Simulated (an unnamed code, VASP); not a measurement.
## Two plane-wave programs on NaI

File INCAR:

```
  PREC = Accurate
  ENCUT = 520
  EDIFF = 1E-8
  ISMEAR = -1
  SIGMA = 0.05
  LREAL = False
  LASPH = True
  NELM = 80
  ALGO = Normal
  ISIF = 2
  LWAVE = False
  LCHARG = False
  GGA = PE
  LEFG = True
  NBANDS = 14
```

The input KPOINTS:

```
regular mesh
0
Gamma
  10 10 10
```

The input POSCAR:

```
NaI
1.0
    0.0000000000      3.5573417859      3.5573417859
    3.5573417859      0.0000000000      3.5573417859
    3.5573417859      3.5573417859      0.0000000000
Na I
1 1
Direct
    0.0000000000      0.0000000000      0.0000000000
    0.2500000000      0.2500000000      0.2500000000
```

Input for the unnamed code:

```yaml
crystal:
  lattice:
    - [0.0, 3.5573417859, 3.5573417859]
    - [3.5573417859, 0.0, 3.5573417859]
    - [3.5573417859, 3.5573417859, 0.0]
  atoms:
    - { symbol: Na, position: [0.0, 0.0, 0.0] }
    - { symbol: I, position: [0.25, 0.25, 0.25] }
kpoints:
  mp_grid: { grid: [10, 10, 10] }
scf:
  occupations: { method: fermi_dirac, width: 0.05 }
hamiltonian:
  xc: pbe
  pseudopotentials: { kind: paw }
output:
  forces: true
  stress: true
  eigenvalues: true
  efg: { contact_densities: true }
```

Change from the starting cell: volume scaled by 0.98, PAW files.

Alike in both runs: task electric field gradients; functional PBE; k mesh 10 × 10 × 10; occupations fermi-dirac, width 0.05 eV; no spin polarisation.

|  | VASP | unnamed code |
| --- | --- | --- |
| version | VASP 6.6.1 | unnamed code |
| potentials or method | VASP PAW PBE potentials, release 64 (Na_pv, I) | PAW with the unnamed code's default frozen-core files, scalar-relativistic |
| plane-wave cutoff (eV) | 520 | 420 |
| valence electrons in the cell | 14 | 26 |

VASP gave:

```
gap on the k mesh at the Fermi level (eV) : 3.80
pressure (GPa)                            : 0.2
```

Estimate the unnamed code's values.

gap on the k mesh at the Fermi level (eV): 3.81; pressure (GPa): 0.2.

VASP's potentials hold 14 valence electrons a cell and the unnamed code's 26, so a difference there can come from the potentials and not from the codes.

Neither program's run includes spin-orbit coupling.
